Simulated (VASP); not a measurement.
# HfS2 (r_r1.a) in VASP: single point with PBEsol+D4

Aim: the single point of HfS2 (r_r1.a) with PBEsol+D4.

All numbers are computed with VASP 6.6.1; they aren't measurements. Logs are shortened: lines on timing, memory, paths and dates and some standing lists are left out, and cuts for length are marked.

## 1. The cell of the first run

The cell holds a slab with vacuum, 9 atoms: a = 6.354 Å, b = 6.354 Å, c = 21.080 Å, α = 90.00°, β = 90.00°, γ = 120.00°.

## 2. Single point, PBEsol+D4

Contents of INCAR:

```
SYSTEM = HfS2
PREC = Accurate
ENCUT = 400
EDIFF = 1E-6
ISMEAR = 0
SIGMA = 0.04
LREAL = .FALSE.
LASPH = .TRUE.
NELM = 120
ALGO = Normal
ISIF = 2
LWAVE = .FALSE.
LCHARG = .FALSE.
LDIPOL = .TRUE.
IDIPOL = 3
DIPOL = 0.5 0.5 0.421
GGA = PS
IVDW = 13
NBANDS = 43
GGA_COMPAT = .FALSE.
NELMDL = -8
```

Contents of KPOINTS:

```
Automatic mesh
0
G
  6 6 1
  0 0 0
```

Contents of POSCAR:

```
HfS2
1.0
    0.0000000000      6.3539955582      0.0000000000
   -5.5027215965     -3.1769977791      0.0000000000
    0.0000000000      0.0000000000     21.0800000000
S Hf
6 3
Direct
    0.6666670000      0.6666670000      0.3545269454
    0.3332598135      1.0001081945      0.3545474927
    0.9999973336      0.3332659061      0.3545451495
    0.3334150015      0.3333836561      0.4884950515
    1.0000255727      0.6666962967      0.4884796767
    0.6664936437      0.9999572783      0.4884716322
    0.3333305569      0.6666586205      0.4212229273
   -0.0000190910      0.0000154405      0.4213127872
    0.6666179296      0.3333638108      0.4212973372
```

Potentials or basis: VASP PAW PBE potentials, release 64 (S, Hf_pv).

Launch:

```bash
cat potpaw_PBE.64/S/POTCAR potpaw_PBE.64/Hf_pv/POTCAR > POTCAR
mpirun -np 1 vasp_std > vasp.out
```

OUTCAR:

```text
SYSTEM = HfS2
   PREC = Accurate
   ENCUT = 400
   EDIFF = 1E-6
   ISMEAR = 0
   LREAL = .FALSE.
   LASPH = .TRUE.
   NELM = 120
   ISIF = 2
   GGA = PS
   IVDW = 13
   NELMDL = -8

 ion  position               nearest neighbor table
   1  0.667  0.667  0.355-   7 2.54   9 2.54   8 2.54
   2  0.333  0.000  0.355-   8 2.54   9 2.54   7 2.54
   3  1.000  0.333  0.355-   7 2.54   8 2.54   9 2.54
   4  0.333  0.333  0.488-   9 2.55   8 2.55   7 2.55
   5  0.000  0.667  0.488-   8 2.55   9 2.55   7 2.55
   6  0.666  1.000  0.488-   9 2.55   7 2.55   8 2.55
   7  0.333  0.667  0.421-   3 2.54   1 2.54   2 2.54   6 2.55   5 2.55   4 2.55   9 3.67   8 3.67
                             8 3.67   9 3.67   8 3.67   9 3.67
   8  1.000  0.000  0.421-   2 2.54   3 2.54   1 2.54   5 2.55   4 2.55   6 2.55   9 3.67   7 3.67
                             7 3.67   9 3.67   7 3.67   9 3.67
   9  0.667  0.333  0.421-   2 2.54   1 2.54   3 2.54   4 2.55   6 2.55   5 2.55   7 3.67   8 3.67
                             8 3.67   7 3.67   8 3.67   7 3.67

  LATTYP: Found a hexagonal cell.
 ALAT       =     6.3539955582
 C/A-ratio  =     3.3175975348

  Lattice vectors:

 A1 = (   0.0000000000,   6.3539955582,   0.0000000000)
 A2 = (  -5.5027215965,  -3.1769977791,   0.0000000000)
 A3 = (   0.0000000000,   0.0000000000,  21.0800000000)

Analysis of symmetry for initial positions (statically):
=====================================================================
 Subroutine PRICEL returns:
 Original cell was already a primitive cell.

 Routine SETGRP: Setting up the symmetry group for a
 hexagonal supercell.

 Subroutine GETGRP returns: Found  1 space group operations
 (whereof  1 operations were pure point group operations)
 out of a pool of 24 trial point group operations.

The static configuration has the point symmetry C_1 .

Analysis of symmetry for dynamics (positions and initial velocities):
=====================================================================
 Subroutine PRICEL returns:
 Original cell was already a primitive cell.

 Routine SETGRP: Setting up the symmetry group for a
 hexagonal supercell.

 Subroutine GETGRP returns: Found  1 space group operations
 (whereof  1 operations were pure point group operations)
 out of a pool of 24 trial point group operations.

The dynamic configuration has the point symmetry C_1 .

 Subroutine INISYM returns: Found  1 space group operations
 (whereof  1 operations are pure point group operations),
 and found     1 'primitive' translations

----------------------------------------------------------------------------------------

                                     Primitive cell

  volume of cell :     737.0468

  direct lattice vectors                    reciprocal lattice vectors
     0.000000000  6.353995558  0.000000000    -0.090864128  0.157381287  0.000000000
    -5.502721596 -3.176997779  0.000000000    -0.181728256  0.000000000  0.000000000
     0.000000000  0.000000000 21.080000000     0.000000000  0.000000000  0.047438330

  length of vectors
     6.353995558  6.353995582 21.080000000     0.181728257  0.181728256  0.047438330

  position of ions in fractional coordinates (direct lattice)
     0.666667000  0.666667000  0.354526945
     0.333259813  0.000108195  0.354547493
     0.999997334  0.333265906  0.354545149
     0.333415002  0.333383656  0.488495052
     0.000025573  0.666696297  0.488479677
     0.666493644  0.999957278  0.488471632
     0.333330557  0.666658621  0.421222927
     0.999980909  0.000015441  0.421312787
     0.666617930  0.333363811  0.421297337

  ion indices of the primitive-cell ions
   primitive index   ion index
                 1           1
                 2           2
                 3           3
                 4           4
                 5           5
                 6           6
                 7           7
                 8           8
                 9           9

----------------------------------------------------------------------------------------

 KPOINTS: Automatic mesh

Automatic generation of k-mesh.
 Grid dimensions read from file:
 generate k-points for:    6    6    1

 Generating k-lattice:

  Cartesian coordinates                     Fractional coordinates (reciprocal lattice)
    -0.015144021  0.026230215  0.000000000     0.166666667  0.000000000  0.000000000
    -0.030288043  0.000000000  0.000000000     0.000000000  0.166666667  0.000000000
     0.000000000  0.000000000  0.047438330     0.000000000  0.000000000  1.000000000

  Length of vectors
     0.030288043  0.030288043  0.047438330

  Shift w.r.t. Gamma in fractional coordinates (k-lattice)
     0.000000000  0.000000000  0.000000000

 Subroutine IBZKPT returns following result:
 ===========================================

 Found     20 irreducible k-points:

 Following reciprocal coordinates:
            Coordinates               Weight
  0.000000  0.000000  0.000000      1.000000
  0.166667  0.000000  0.000000      2.000000
  0.000000  0.166667  0.000000      2.000000
 -0.166667  0.166667  0.000000      2.000000
  0.333333  0.000000  0.000000      2.000000
  0.000000  0.333333  0.000000      2.000000
[... 12 lines left out ...]
  0.500000 -0.166667  0.000000      2.000000
  0.333333  0.333333  0.000000      2.000000
   k-points           NKPTS =     20   k-points in BZ     NKDIM =     20   number of bands    NBANDS=     43
   number of dos      NEDOS =    301   number of ions     NIONS =      9
   total plane-waves  NPLWV = 246960
   dimension x,y,z NGX =    42 NGY =   42 NGZ =  140
   dimension x,y,z NGXF=    84 NGYF=   84 NGZF=  280
   ions per type =               6   3
   NGX,Y,Z   is equivalent  to a cutoff of  10.99, 10.99, 11.04 a.u.
   NGXF,Y,Z  is equivalent  to a cutoff of  21.98, 21.98, 22.08 a.u.
 SYSTEM =  HfS2
   PREC   = accura    normal or accurate (medium, high low for compatibility)
   ISTART =      0    job   : 0-new  1-cont  2-samecut
   ICHARG =      2    charge: 1-file 2-atom 10-const
   ISPIN  =      1    spin polarized calculation?
   LNONCOLLINEAR =      F non collinear calculations
   LSORBIT =      F    spin-orbit coupling
   LASPH  =      T    aspherical Exc in radial PAW
   ENCUT  =  400.0 eV  29.40 Ry    5.42 a.u.  10.36 10.36 34.38*2*pi/ulx,y,z
   NELM   =    120;   NELMIN=  2; NELMDL= -8     # of ELM steps
   EDIFF  = 0.1E-05   stopping-criterion for ELM
   LREAL  =      F    real-space projection
   EDIFFG = 0.1E-04   stopping-criterion for IOM
   NSW    =      0    number of steps for IOM
   IBRION =     -1    ionic relax: 0-MD 1-quasi-New 2-CG
   NFREE  =      0    steps in history (QN), initial steepest desc. (CG)
   ISIF   =      2    stress and relaxation
   ISYM   =      2    0-nonsym 1-usesym 2-fastsym
   POTIM  = 0.5000    time-step for ionic-motion
   TEBEG  =    0.0;   TEEND  =   0.0 temperature during run
   PSTRESS=    0.0 pullay stress
   NELECT =      66.0000    total number of electrons
   NUPDOWN=      -1.0000    fix difference up-down
   EMIN   =  10.00;   EMAX   =-10.00  energy-range for DOS
   EFERMI =   0.00;   METHOD = LEGACY
   ISMEAR =     0;   SIGMA  =   0.04  broadening in eV -4-tet -1-fermi 0-gaus
   EFERMI_NEDOS =   21; number of points for ismear=-14 and -15
   IALGO  =     38    algorithm
   IMIX   =      4    mixing-type and parameters
     AMIX     =   0.40;   BMIX     =  1.00
     AMIX_MAG =   1.60;   BMIX_MAG =  1.00
  volume/ion in A,a.u.               =      81.89       552.65
  Fermi-wavevector in a.u.,A,eV,Ry     =   0.732416  1.384065  7.298616  0.536433
  Thomas-Fermi vector in A             =   1.824874
   LORBIT       =      0    0 simple, 1 ext, 2 COOP (PROOUT), +10 PAW based schemes
   GGA     = PS    functional components
   LHFCALC =     F    Hartree Fock is set to
   AEXX    =    0.0000 exact exchange contribution
   IVDW    =    13    specifies the selected vdW correction
   LEPSILON=     F    determine dielectric tensor
   LRPA    =     F    only Hartree local field effects (RPA)
 non-spin polarized calculation
 Gauss-broadening in eV      SIGMA  =   0.04
  energy-cutoff  :      400.00
  volume of cell :      737.05
 maximum number of plane-waves:     13419
 NGX is ok and might be reduce to    42
   NGX = 21   NGY = 21   NGZ = 69

 dipolmoment           0.000000      0.000000     -0.000002 electrons x Angstroem

 number of electron      66.0000000 magnetization

 dipolmoment           0.000000      0.000000      0.006110 electrons x Angstroem

 Free energy of the ion-electron system (eV)
  ---------------------------------------------------
  ext. energy  EPLUGINS =         0.00000000
  ---------------------------------------------------
  free energy    TOTEN  =       -71.99791477 eV

  energy without entropy =      -71.99791477  energy(sigma->0) =      -71.99791477

 E-fermi :  -3.6307     XC(G=0):  -3.0996

 val. band max:       -3.8605776166   @ k =   0.0000   0.0000   0.0000
 cond. band min:      -2.4960271431   @ k =   0.0000   0.5000   0.0000
 fundamental gap:      1.3645504734
 Fermi energy:        -3.6307364393

 k-point     1 :       0.0000    0.0000    0.0000
  band No.  band energies     occupation
      1     -34.4529      2.00000
      2     -34.4528      2.00000
      3     -34.4523      2.00000
      4     -34.4522      2.00000
      5     -34.4445      2.00000
      6     -34.4062      2.00000
[... 35 lines left out ...]
     42      -0.1934      0.00000
     43       1.5436      0.00000

 k-point     2 :       0.1667    0.0000    0.0000
  band No.  band energies     occupation
      1     -34.4807      2.00000
      2     -34.4728      2.00000
      3     -34.4414      2.00000
      4     -34.4211      2.00000
      5     -34.4167      2.00000
      6     -34.4076      2.00000
[... 820 lines left out ...]
 k-point    20 :       0.3333    0.3333    0.0000
  band No.  band energies     occupation
      1     -34.4640      2.00000
      2     -34.4638      2.00000
      3     -34.4637      2.00000
      4     -34.4187      2.00000
      5     -34.4185      2.00000
      6     -34.4182      2.00000
[... 35 lines left out ...]
     42       0.1001      0.00000
     43       1.8698      0.00000

------------------------ aborting loop because EDIFF is reached ----------------------------------------

 vacuum level on the upper side and lower side of the slab       (xc-potential included)        -0.098        -0.133

  DFT-D4 for vdW energy calculation

  Edisp (eV):   -0.86243

  FORCE on cell =-STRESS in cart. coord.  units (eV):
  Direction    XX          YY          ZZ          XY          YZ          ZX
  --------------------------------------------------------------------------------------
  -------------------------------------------------------------------------------------
  Total      -5.39687    -5.39633    -0.67042    -0.00007    -0.00084    -0.00023
  in kB     -11.73161   -11.73043    -1.45734    -0.00015    -0.00183    -0.00050
  external pressure =       -8.31 kB  Pullay stress =        0.00 kB

 VOLUME and BASIS-vectors are now :
 -----------------------------------------------------------------------------
  energy-cutoff  :      400.00
  volume of cell :      737.05
      direct lattice vectors                 reciprocal lattice vectors
     0.000000000  6.353995558  0.000000000    -0.090864128  0.157381287  0.000000000
    -5.502721596 -3.176997779  0.000000000    -0.181728256  0.000000000  0.000000000
     0.000000000  0.000000000 21.080000000     0.000000000  0.000000000  0.047438330

 POSITION                                       TOTAL-FORCE (eV/Angst)
 -----------------------------------------------------------------------------------
     -3.66848      2.11800      7.47343        -0.001481      0.000992      0.030622
     -0.00060      2.11719      7.47386         0.002456      0.002605      0.027683
     -1.83387      5.29519      7.47381        -0.000868     -0.003265      0.029198
     -1.83452      1.05936     10.29748        -0.001121     -0.004873     -0.110836
     -3.66864     -2.11793     10.29715         0.001280      0.000827     -0.110248
     -5.50249      1.05804     10.29698        -0.000214      0.003776     -0.108825
     -3.66844      0.00001      8.87938        -0.000492     -0.002067      0.082983
     -0.00008      6.35383      8.88127         0.000519     -0.001045      0.080857
     -1.83441      3.17659      8.88095        -0.000079      0.003049      0.078566
 -----------------------------------------------------------------------------------
    total drift:                               -0.000004     -0.000006     -0.000432

  FREE ENERGIE OF THE ION-ELECTRON SYSTEM (eV)
  ---------------------------------------------------
  free  energy   TOTEN  =       -72.8603472526 eV

  energy  without entropy=      -72.8603472526  energy(sigma->0) =      -72.86034725

 vacuum level on the upper side and lower side of the slab         2.523         2.488
```

Wall time 28 min (1 thread of AMD EPYC 7R43 (Zen 3), shared host); peak memory 0.65 GiB.

Results:

- Free energy: -72.8603 eV
- Largest force: 0.111 eV/Å
- Band gap on the k mesh: 1.36 eV
- Dispersion energy per atom: -0.096 eV

Forces on the atoms (eV/Å):
```
S   -0.001  0.001  0.031
S    0.002  0.003  0.028
S   -0.001 -0.003  0.029
S   -0.001 -0.005 -0.111
S    0.001  0.001 -0.110
S    0.000  0.004 -0.109
Hf   0.000 -0.002  0.083
Hf   0.001 -0.001  0.081
Hf   0.000  0.003  0.079
```

Caveat: the PAW data sets were made with another functional, which shifts forces and pressure a little; spin-orbit coupling is left out, which moves the levels of the heavy elements.
